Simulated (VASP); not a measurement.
# Zn in VASP: single point with PBE

Aim: the single point of Zn with PBE.

Everything below comes from runs of VASP 6.6.1. Logs are shortened: lines on timing, memory, paths and dates and some standing lists are left out, and cuts for length are marked.

### Step 1. The cell of the first run

The cell holds a sublattice, 2 atoms: a = 4.408 Å, b = 4.408 Å, c = 4.408 Å, α = 60.00°, β = 60.00°, γ = 60.00°.

### Step 2. Single point, PBE

INCAR

```
SYSTEM = Zn
PREC = Accurate
ENCUT = 400
EDIFF = 1E-6
ISMEAR = 0
SIGMA = 0.1
LREAL = .FALSE.
LASPH = .TRUE.
NELM = 120
ALGO = Normal
ISIF = 2
LWAVE = .FALSE.
LCHARG = .FALSE.
GGA = PE
NBANDS = 19
GGA_COMPAT = .FALSE.
```

KPOINTS

```
regular mesh
0
G
  10 10 10
  0 0 0
```

POSCAR

```
Zn
1.0
    0.0000000000      3.1170000000      3.1170000000
    3.1170000000      0.0000000000      3.1170000000
    3.1170000000      3.1170000000      0.0000000000
Zn
2
Direct
    0.5000000000      0.5000000000      0.5000000000
    0.7500000000      0.7500000000      0.7500000000
```

Potentials or basis: VASP PAW PBE potentials, release 64 (Zn).

Started as:

```
> cat potpaw_PBE.64/Zn/POTCAR > POTCAR
> mpirun -np 1 vasp_std > vasp.out
```

OUTCAR:

```text
SYSTEM = Zn
   PREC = Accurate
   ENCUT = 400
   EDIFF = 1E-6
   ISMEAR = 0
   LREAL = .FALSE.
   LASPH = .TRUE.
   NELM = 120
   ISIF = 2
   GGA = PE

 ion  position               nearest neighbor table
   1  0.500  0.500  0.500-   2 2.70   2 2.70   2 2.70   2 2.70
   2  0.750  0.750  0.750-   1 2.70   1 2.70   1 2.70   1 2.70

  LATTYP: Found a face centered cubic cell.
 ALAT       =     6.2340000000

  Lattice vectors:

 A1 = (   0.0000000000,   3.1170000000,   3.1170000000)
 A2 = (   3.1170000000,   0.0000000000,   3.1170000000)
 A3 = (   3.1170000000,   3.1170000000,   0.0000000000)

Analysis of symmetry for initial positions (statically):
=====================================================================
 Subroutine PRICEL returns:
 Original cell was already a primitive cell.

 Routine SETGRP: Setting up the symmetry group for a
 face centered cubic supercell.

 Subroutine GETGRP returns: Found 48 space group operations
 (whereof 24 operations were pure point group operations)
 out of a pool of 48 trial point group operations.

The static configuration has the point symmetry T_d .
 The point group associated with its full space group is O_h .

Analysis of symmetry for dynamics (positions and initial velocities):
=====================================================================
 Subroutine PRICEL returns:
 Original cell was already a primitive cell.

 Routine SETGRP: Setting up the symmetry group for a
 face centered cubic supercell.

 Subroutine GETGRP returns: Found 48 space group operations
 (whereof 24 operations were pure point group operations)
 out of a pool of 48 trial point group operations.

The dynamic configuration has the point symmetry T_d .
 The point group associated with its full space group is O_h .

 Subroutine INISYM returns: Found 48 space group operations
 (whereof 24 operations are pure point group operations),
 and found     1 'primitive' translations

----------------------------------------------------------------------------------------

                                     Primitive cell

  volume of cell :      60.5676

  direct lattice vectors                    reciprocal lattice vectors
     0.000000000  3.117000000  3.117000000    -0.160410651  0.160410651  0.160410651
     3.117000000  0.000000000  3.117000000     0.160410651 -0.160410651  0.160410651
     3.117000000  3.117000000  0.000000000     0.160410651  0.160410651 -0.160410651

  length of vectors
     4.408103674  4.408103674  4.408103674     0.277839398  0.277839398  0.277839398

  position of ions in fractional coordinates (direct lattice)
     0.500000000  0.500000000  0.500000000
     0.750000000  0.750000000  0.750000000

  ion indices of the primitive-cell ions
   primitive index   ion index
                 1           1
                 2           2

----------------------------------------------------------------------------------------

 KPOINTS: regular mesh

Automatic generation of k-mesh.
 Grid dimensions read from file:
 generate k-points for:   10   10   10

 Generating k-lattice:

  Cartesian coordinates                     Fractional coordinates (reciprocal lattice)
    -0.016041065  0.016041065  0.016041065     0.100000000  0.000000000  0.000000000
     0.016041065 -0.016041065  0.016041065     0.000000000  0.100000000  0.000000000
     0.016041065  0.016041065 -0.016041065     0.000000000  0.000000000  0.100000000

  Length of vectors
     0.027783940  0.027783940  0.027783940

  Shift w.r.t. Gamma in fractional coordinates (k-lattice)
     0.000000000  0.000000000  0.000000000

 Subroutine IBZKPT returns following result:
 ===========================================

 Found     47 irreducible k-points:

 Following reciprocal coordinates:
            Coordinates               Weight
  0.000000  0.000000  0.000000      1.000000
  0.100000  0.000000  0.000000      8.000000
  0.200000  0.000000  0.000000      8.000000
  0.300000  0.000000  0.000000      8.000000
  0.400000  0.000000  0.000000      8.000000
  0.500000  0.000000  0.000000      4.000000
[... 16 lines left out ...]
  0.300000  0.300000  0.000000      6.000000
  0.400000  0.300000  0.000000     24.000000
 [... further k-points ...]
   k-points           NKPTS =     47   k-points in BZ     NKDIM =     47   number of bands    NBANDS=     19
   number of dos      NEDOS =    301   number of ions     NIONS =      2
   total plane-waves  NPLWV =  27000
   dimension x,y,z NGX =    30 NGY =   30 NGZ =   30
   dimension x,y,z NGXF=    60 NGYF=   60 NGZF=   60
   ions per type =               2
   NGX,Y,Z   is equivalent  to a cutoff of  11.31, 11.31, 11.31 a.u.
   NGXF,Y,Z  is equivalent  to a cutoff of  22.63, 22.63, 22.63 a.u.
 SYSTEM =  Zn
   PREC   = accura    normal or accurate (medium, high low for compatibility)
   ISTART =      0    job   : 0-new  1-cont  2-samecut
   ICHARG =      2    charge: 1-file 2-atom 10-const
   ISPIN  =      1    spin polarized calculation?
   LNONCOLLINEAR =      F non collinear calculations
   LSORBIT =      F    spin-orbit coupling
   LASPH  =      T    aspherical Exc in radial PAW
   ENCUT  =  400.0 eV  29.40 Ry    5.42 a.u.   7.19  7.19  7.19*2*pi/ulx,y,z
   NELM   =    120;   NELMIN=  2; NELMDL= -5     # of ELM steps
   EDIFF  = 0.1E-05   stopping-criterion for ELM
   LREAL  =      F    real-space projection
   EDIFFG = 0.1E-04   stopping-criterion for IOM
   NSW    =      0    number of steps for IOM
   IBRION =     -1    ionic relax: 0-MD 1-quasi-New 2-CG
   NFREE  =      0    steps in history (QN), initial steepest desc. (CG)
   ISIF   =      2    stress and relaxation
   ISYM   =      2    0-nonsym 1-usesym 2-fastsym
   POTIM  = 0.5000    time-step for ionic-motion
   TEBEG  =    0.0;   TEEND  =   0.0 temperature during run
   PSTRESS=    0.0 pullay stress
   NELECT =      24.0000    total number of electrons
   NUPDOWN=      -1.0000    fix difference up-down
   EMIN   =  10.00;   EMAX   =-10.00  energy-range for DOS
   EFERMI =   0.00;   METHOD = LEGACY
   ISMEAR =     0;   SIGMA  =   0.10  broadening in eV -4-tet -1-fermi 0-gaus
   EFERMI_NEDOS =   21; number of points for ismear=-14 and -15
   IALGO  =     38    algorithm
   IMIX   =      4    mixing-type and parameters
     AMIX     =   0.40;   BMIX     =  1.00
     AMIX_MAG =   1.60;   BMIX_MAG =  1.00
  volume/ion in A,a.u.               =      30.28       204.37
  Fermi-wavevector in a.u.,A,eV,Ry     =   1.202445  2.272291 19.672300  1.445873
  Thomas-Fermi vector in A             =   2.338226
   LORBIT       =      0    0 simple, 1 ext, 2 COOP (PROOUT), +10 PAW based schemes
   GGA     = PE    functional components
   LHFCALC =     F    Hartree Fock is set to
   AEXX    =    0.0000 exact exchange contribution
   IVDW    =     0    specifies the selected vdW correction
   LEPSILON=     F    determine dielectric tensor
   LRPA    =     F    only Hartree local field effects (RPA)
 non-spin polarized calculation
 Gauss-broadening in eV      SIGMA  =   0.10
  energy-cutoff  :      400.00
  volume of cell :       60.57
 maximum number of plane-waves:      1113
 NGX is ok and might be reduce to    30
   NGX = 15   NGY = 15   NGZ = 15

 number of electron      23.9999978 magnetization

 Free energy of the ion-electron system (eV)
  ---------------------------------------------------
  ext. energy  EPLUGINS =         0.00000000
  ---------------------------------------------------
  free energy    TOTEN  =        -1.15506188 eV

  energy without entropy =       -1.14725209  energy(sigma->0) =       -1.15115698

 E-fermi :  -0.3242     XC(G=0):  -8.0569

 val. band max:       -0.3291350270   @ k =  -0.4000   0.4000   0.2000
 cond. band min:      -0.3154735866   @ k =  -0.3000   0.3000   0.1000
 fundamental gap:      0.0136614405
 Fermi energy:        -0.3241833053

 k-point     1 :       0.0000    0.0000    0.0000
  band No.  band energies     occupation
      1      -7.6172      2.00000
      2      -7.6172      2.00000
      3      -7.6172      2.00000
      4      -7.5872      2.00000
      5      -7.5872      2.00000
      6      -7.2054      2.00000
[... 11 lines left out ...]
     18       5.4768      0.00000
     19       7.4673      0.00000

 k-point     2 :       0.1000    0.0000    0.0000
  band No.  band energies     occupation
      1      -7.6340      2.00000
      2      -7.6340      2.00000
      3      -7.6164      2.00000
      4      -7.5641      2.00000
      5      -7.5641      2.00000
      6      -7.2456      2.00000
[... 11 lines left out ...]
     18       6.2753      0.00000
     19       8.2176      0.00000

 k-point     3 :       0.2000    0.0000    0.0000
  band No.  band energies     occupation
      1      -7.6488      2.00000
      2      -7.6488      2.00000
      3      -7.6139      2.00000
      4      -7.5344      2.00000
      5      -7.5344      2.00000
      6      -7.2918      2.00000
[... 11 lines left out ...]
     18       7.6089      0.00000
     19       8.8526      0.00000

 k-point     4 :       0.3000    0.0000    0.0000
  band No.  band energies     occupation
      1      -7.6516      2.00000
      2      -7.6516      2.00000
      3      -7.6104      2.00000
      4      -7.5184      2.00000
      5      -7.5184      2.00000
      6      -7.3307      2.00000
[... 11 lines left out ...]
     18       8.3006      0.00000
     19       9.0754      0.00000

 k-point     5 :       0.4000    0.0000    0.0000
  band No.  band energies     occupation
      1      -7.6467      2.00000
      2      -7.6467      2.00000
      3      -7.6069      2.00000
      4      -7.5178      2.00000
      5      -7.5178      2.00000
      6      -7.3596      2.00000
[... 11 lines left out ...]
     18       7.9098      0.00000
     19      10.6122      0.00000
[... 334 lines left out ...]
      2      -7.6736      2.00000
      3      -7.5699      2.00000
      4      -7.5142      2.00000
      5      -7.4405      2.00000
      6      -7.3753      2.00000
[... 11 lines left out ...]
     18       8.4208      0.00000
     19       9.3917      0.00000

 k-point    22 :      -0.2000    0.2000    0.0000
  band No.  band energies     occupation
      1      -7.6771      2.00000
      2      -7.6561      2.00000
      3      -7.5891      2.00000
      4      -7.5287      2.00000
      5      -7.4621      2.00000
      6      -7.3480      2.00000
[... 11 lines left out ...]
     18       7.2662      0.00000
     19       8.7485      0.00000

 k-point    23 :       0.3000    0.3000    0.0000
  band No.  band energies     occupation
      1      -7.6813      2.00000
      2      -7.6357      2.00000
      3      -7.6357      2.00000
      4      -7.4762      2.00000
      5      -7.4515      2.00000
      6      -7.4104      2.00000
[... 11 lines left out ...]
     18       9.3884      0.00000
     19      10.2146      0.00000

 k-point    24 :       0.4000    0.3000    0.0000
  band No.  band energies     occupation
      1      -7.6827      2.00000
      2      -7.6408      2.00000
      3      -7.6301      2.00000
      4      -7.4841      2.00000
      5      -7.4444      2.00000
      6      -7.3813      2.00000
[... 11 lines left out ...]
     18       9.6774      0.00000
     19      11.9152      0.00000

 [... further k-points ...]
[... 5 lines left out ...]
  --------------------------------------------------------------------------------------
  -------------------------------------------------------------------------------------
  Total       -1.1998065     -1.1998065     -1.1998065     -0.0000000      0.0000000      0.0000000
  in kB      -31.7381341    -31.7381341    -31.7381341     -0.0000000      0.0000000      0.0000000
  external PRESSURE =     -31.7381341 kB  Pullay stress =       0.0000000 kB

 VOLUME and BASIS-vectors are now :
 -----------------------------------------------------------------------------
  energy-cutoff  :      400.00
  volume of cell :       60.57
      direct lattice vectors                 reciprocal lattice vectors
     0.000000000  3.117000000  3.117000000    -0.160410651  0.160410651  0.160410651
     3.117000000  0.000000000  3.117000000     0.160410651 -0.160410651  0.160410651
     3.117000000  3.117000000  0.000000000     0.160410651  0.160410651 -0.160410651

 POSITION                                       TOTAL-FORCE (eV/Angst)
 -----------------------------------------------------------------------------------
      3.11700      3.11700      3.11700         0.000000      0.000000      0.000000
      4.67550      4.67550      4.67550        -0.000000     -0.000000     -0.000000
 -----------------------------------------------------------------------------------
    total drift:                                0.000000     -0.000000      0.000000

  FREE ENERGIE OF THE ION-ELECTRON SYSTEM (eV)
  ---------------------------------------------------
  free  energy   TOTEN  =        -1.1550618760 eV

  energy  without entropy=       -1.1472520874  energy(sigma->0) =       -1.15115698
```

It took 47 s on 1 thread of AMD EPYC 7R13, shared host; peak memory 0.15 GiB.

Results:

```
Free energy            : -1.1551 eV
Pressure               : -3.2 GPa
Band gap on the k mesh : zero (band 12 reaches 3.98 eV, above the bottom of band 13 at -0.67 eV)
```
